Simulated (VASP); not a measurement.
# Re in VASP: notebook, part 2 of 2

VASP 6.6.1.

## (4) Electric field gradients, r2SCAN (14.50 Å³/atom)

This run uses another cell than the first one, of 14.50 Å³/atom.

POSCAR

```
Re
1.0
   -1.5360455658      1.5360455658      1.5360455658
    1.5360455658     -1.5360455658      1.5360455658
    1.5360455658      1.5360455658     -1.5360455658
Re
1
Direct
    0.0000000000      0.0000000000      0.0000000000
```

INCAR.step1

```
ALGO = Normal
EDIFF = 1E-5
ENCUT = 580
GGA = PE
GGA_COMPAT = False
ISMEAR = -1
LASPH = True
LCHARG = False
LREAL = False
LWAVE = True
NBANDS = 10
NELM = 120
PREC = Accurate
SIGMA = 0.05
```

INCAR.step2

```
ALGO = Normal
EDIFF = 1E-8
ENCUT = 580
GGA_COMPAT = False
ISIF = 2
ISMEAR = -1
ISTART = 1
LASPH = True
LCHARG = False
LEFG = True
LMIXTAU = True
LREAL = False
LWAVE = False
METAGGA = R2SCAN
NBANDS = 10
NELM = 120
PREC = Accurate
SIGMA = 0.05
```

KPOINTS

```
k-points
0
Gamma
  15 15 15
```

Potentials or basis: VASP PAW PBE potentials, release 64 (Re).

Started as:

```sh
cat potpaw_PBE.64/Re/POTCAR > POTCAR
cp INCAR.step1 INCAR
mpirun -np 1 vasp_std > vasp.out
cp INCAR.step2 INCAR
mpirun -np 1 vasp_std > vasp.out
```

OUTCAR:

```text
EDIFF = 1E-8
   ENCUT = 580
   ISIF = 2
   ISMEAR = -1
   ISTART = 1
   LASPH = True
   LREAL = False
   METAGGA = R2SCAN
   NELM = 120
   PREC = Accurate

 ion  position               nearest neighbor table
   1  0.000  0.000  0.000-

  LATTYP: Found a body centered cubic cell.
 ALAT       =     3.0720911316

  Lattice vectors:

 A1 = (  -1.5360455658,   1.5360455658,   1.5360455658)
[... 519 lines left out ...]
    total drift:                                0.000000      0.000000     -0.000000

  FREE ENERGIE OF THE ION-ELECTRON SYSTEM (eV)
  ---------------------------------------------------
  free  energy   TOTEN  =       -52.1556118923 eV

  energy  without entropy=      -52.1454946278  energy(sigma->0) =      -52.15055326

 Electric field gradients (V/A^2)
---------------------------------------------------------------------
 ion       V_xx      V_yy      V_zz      V_xy      V_xz      V_yz
---------------------------------------------------------------------
   1       0.000    -0.000    -0.000     0.000     0.000     0.000
---------------------------------------------------------------------

 Electric field gradients after diagonalization (V/A^2)
 (convention: |V_zz| > |V_xx| > |V_yy|)
----------------------------------------------------------------------
 ion       V_xx      V_yy      V_zz     asymmetry (V_yy - V_xx)/ V_zz
----------------------------------------------------------------------
   1      -0.000    -0.000     0.000       0.000
----------------------------------------------------------------------

           NMR quadrupolar parameters

 Cq : quadrupolar parameter    Cq=e*Q*V_zz/h
 eta: asymmetry parameters     (V_yy - V_xx)/ V_zz
 Q  : nuclear electric quadrupole moment in mb (millibarn)
----------------------------------------------------------------------
 ion       Cq(MHz)       eta       Q (mb)
----------------------------------------------------------------------
   1       0.000       0.000       1.000
----------------------------------------------------------------------
```

OSZICAR.step1:

```text
N       E                     dE             d eps       ncg     rms          rms(c)
DAV:   1     0.824110460028E+01    0.82411E+01   -0.36105E+03  3708   0.856E+02
DAV:   2    -0.121976555383E+02   -0.20439E+02   -0.18929E+02  3644   0.170E+02
DAV:   3    -0.127457537186E+02   -0.54810E+00   -0.52743E+00  3862   0.521E+01
DAV:   4    -0.127492131415E+02   -0.34594E-02   -0.34501E-02  3958   0.218E+00
DAV:   5    -0.127492206719E+02   -0.75304E-05   -0.75287E-05  3474   0.427E-02    0.313E+01
DAV:   6    -0.122591853519E+02    0.49004E+00   -0.38910E-01  3808   0.165E+01    0.134E+01
DAV:   7    -0.120815464935E+02    0.17764E+00   -0.33077E-01  3824   0.146E+01    0.679E-01
DAV:   8    -0.120759939127E+02    0.55526E-02   -0.31006E-03  3878   0.425E-01    0.974E-02
DAV:   9    -0.120757750520E+02    0.21886E-03   -0.22619E-04  3624   0.137E-01    0.196E-02
DAV:  10    -0.120757847601E+02   -0.97080E-05   -0.11096E-05  3028   0.225E-02
   1 F= -.12075785E+02 E0= -.12070123E+02  d E =-.113234E-01
```

Wall time 1.7 min (1 thread of Intel Xeon 8481C, shared host); peak memory 0.16 GiB.

Results:

* Free energy: -52.1556 eV
* Pressure: 10.0 GPa
* Band gap on the k mesh: zero (an odd number of electrons rules out a gap without spin polarisation)
* Largest electric field gradient by atom: under 0.05 V/Å² on every atom

Caveat: the cell stands under pressure; the PAW data sets were made with another functional, which shifts forces and pressure a little; spin-orbit coupling is left out, which moves the levels of the heavy elements.

## (5) Electric field gradients, PBE

INCAR

```
PREC = Accurate ; ENCUT = 520
EDIFF = 1E-8 ; ISMEAR = -1
SIGMA = 0.05 ; LREAL = False
LASPH = True ; NELM = 120
ALGO = Normal ; ISIF = 2
LWAVE = False ; LCHARG = False
GGA = PE ; LEFG = True
NBANDS = 10 ; GGA_COMPAT = False
```

KPOINTS

```
regular mesh
0
Gamma
  8 8 8
```

POSCAR

```
Re
1.0
   -1.5570899009      1.5570899009      1.5570899009
    1.5570899009     -1.5570899009      1.5570899009
    1.5570899009      1.5570899009     -1.5570899009
Re
1
Direct
    0.0000000000      0.0000000000      0.0000000000
```

Potentials or basis: VASP PAW PBE potentials, release 64 (Re).

Started as:

```sh
cat potpaw_PBE.64/Re/POTCAR > POTCAR
mpirun -np 1 vasp_std > vasp.out
```

OUTCAR:

```text
PREC = Accurate
   ENCUT = 520
   EDIFF = 1E-8
   ISMEAR = -1
   LREAL = False
   LASPH = True
   NELM = 120
   ISIF = 2
   GGA = PE

 ion  position               nearest neighbor table
   1  0.000  0.000  0.000-

  LATTYP: Found a body centered cubic cell.
 ALAT       =     3.1141798018

  Lattice vectors:

 A1 = (  -1.5570899009,   1.5570899009,   1.5570899009)
[... 518 lines left out ...]
    total drift:                                0.000000     -0.000000     -0.000000

  FREE ENERGIE OF THE ION-ELECTRON SYSTEM (eV)
  ---------------------------------------------------
  free  energy   TOTEN  =       -12.1288645488 eV

  energy  without entropy=      -12.1195971518  energy(sigma->0) =      -12.12423085

 Electric field gradients (V/A^2)
---------------------------------------------------------------------
 ion       V_xx      V_yy      V_zz      V_xy      V_xz      V_yz
---------------------------------------------------------------------
   1       0.000    -0.000     0.000     0.001     0.001     0.001
---------------------------------------------------------------------

 Electric field gradients after diagonalization (V/A^2)
 (convention: |V_zz| > |V_xx| > |V_yy|)
----------------------------------------------------------------------
 ion       V_xx      V_yy      V_zz     asymmetry (V_yy - V_xx)/ V_zz
----------------------------------------------------------------------
   1      -0.001    -0.001     0.002       0.000
----------------------------------------------------------------------

           NMR quadrupolar parameters

 Cq : quadrupolar parameter    Cq=e*Q*V_zz/h
 eta: asymmetry parameters     (V_yy - V_xx)/ V_zz
 Q  : nuclear electric quadrupole moment in mb (millibarn)
----------------------------------------------------------------------
 ion       Cq(MHz)       eta       Q (mb)
----------------------------------------------------------------------
   1       0.000       0.000       1.000
----------------------------------------------------------------------
```

stdout:

```text
POSCAR found type information on POSCAR Re
 POSCAR found :  1 types and       1 ions
 scaLAPACK will be used
 LDA part: xc-table for (Slater+PW92), standard interpolation
 POSCAR, INCAR and KPOINTS ok, starting setup
 FFT: planning ... GRIDC
 FFT: planning ... GRID_SOFT
 FFT: planning ... GRID
 WAVECAR not read
 entering main loop
 the old and the new charge density differ
 old charge density:     7.00000 new    7.00286
    0.895E-01
 the old and the new charge density differ
 old charge density:     7.00286 new    7.00000
    0.139E-01
 the old and the new charge density differ
 old charge density:     7.00000 new    6.99941
    0.176E+00
 the old and the new charge density differ
 old charge density:     6.99941 new    7.00000
    0.576E-02
ion   1
```

Wall time 5.8 s (1 thread of Intel Xeon 8481C, shared host); peak memory 0.12 GiB.

What came out:

* Free energy: -12.1289 eV
* Pressure: -0.9 GPa
* Band gap on the k mesh: zero (an odd number of electrons rules out a gap without spin polarisation)
* Largest electric field gradient by atom: under 0.05 V/Å² on every atom

Caveat: spin-orbit coupling is left out, which moves the levels of the heavy elements.

## (6) Overview

| level | potentials or basis | cell | k mesh | cutoff (eV) | gap on the mesh (eV) | pressure (GPa) |
| --- | --- | --- | --- | --- | --- | --- |
| PBE | VASP PAW PBE potentials, release 64 (Re) | a = 2.699 Å, angles 107.9, 107.9, 112.7°, 1 atom | 15 × 15 × 15 | 520 | none | -0.4 |
| LDA | VASP PAW LDA potentials, release 64 (Re) | a = 2.697 Å, angles 109.5°, 1 atom | 15 × 15 × 15 | 520 | none | -14.3 |
| r2SCAN | VASP PAW PBE potentials, release 64 (Re) | a = 2.661 Å, angles 109.5°, 1 atom | 15 × 15 × 15 | 580 | none | 10.0 |
| PBE | VASP PAW PBE potentials, release 64 (Re) | a = 2.697 Å, angles 109.5°, 1 atom | 8 × 8 × 8 | 520 | none | -0.9 |

Alike in all rows: task electric field gradients; no spin polarisation; smearing fermi-dirac 0.05 eV.

Caveats: spin-orbit coupling is left out, which moves the levels of the heavy elements; the cell stands under tension (at least some runs); the cell stands under pressure (at least some runs); the PAW data sets were made with another functional, which shifts forces and pressure a little (at least some runs).

Total energies depend on the potentials used, so only differences within one code and one set of settings carry meaning.
